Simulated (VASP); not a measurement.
Set up this calculation in VASP 6.6.1, as the native input.

```yaml
Task: single point
Functional: PBE
Potentials_or_basis: VASP PAW PBE potentials, release 64 (La, O)
Cutoff: 520 eV
k_mesh: 12 × 12 × 4
Occupations: fermi-dirac, width 0.02 eV
Spin: no spin polarisation
Dipole_correction: no
Further_INCAR_settings: ALGO = Normal; EDIFF = 1e-06; NBANDS = 28
```

The structure of La2O3 lies in POSCAR:

```
La2O3
1.0
    4.0925056063      0.0000000000      0.0000000000
   -2.0462528032      3.5442138202      0.0000000000
    0.0000000000      0.0000000000      6.3712762391
La O
2 3
Direct
    0.6666666667      0.3333333333      0.7456915459
    0.3333333333      0.6666666667      0.2543084541
    0.6666666667      0.3333333333      0.3575683660
    0.3333333333      0.6666666667      0.6424316340
    0.0000000000      0.0000000000      0.0000000000
```

This cell differs from its parent crystal: strain +4.0%.

The input as run:

INCAR

```
SYSTEM = La2O3
PREC = Accurate
ENCUT = 520
EDIFF = 1E-6
ISMEAR = -1
SIGMA = 0.02
LREAL = .False.
LASPH = .True.
NELM = 60
ALGO = Normal
ISIF = 2
LWAVE = .False.
LCHARG = .False.
GGA = PE
NBANDS = 28
```

KPOINTS

```
regular mesh
0
Gamma
  12 12 4
  0 0 0
```

Potentials or basis: VASP PAW PBE potentials, release 64 (La, O).

Run with:

```bash
$ cat potpaw_PBE.64/La/POTCAR potpaw_PBE.64/O/POTCAR > POTCAR
$ mpirun -np 1 vasp_std > vasp.out
```

It gave:

```yaml
Pressure: -10.2 GPa
Largest_force: 0.037 eV/Å
Band_gap_on_the_k_mesh: 3.57 eV (least direct gap 3.80 eV)
```

Caveat: the cell differs from its parent crystal (strain +4.0%); the cell stands under tension; spin-orbit coupling is left out, which moves the levels of the heavy elements.

It took 120 s on 1 thread of Intel(R) Xeon(R) 6975P-C (Granite Rapids), with other jobs on the host, peak memory 0.31 GiB.
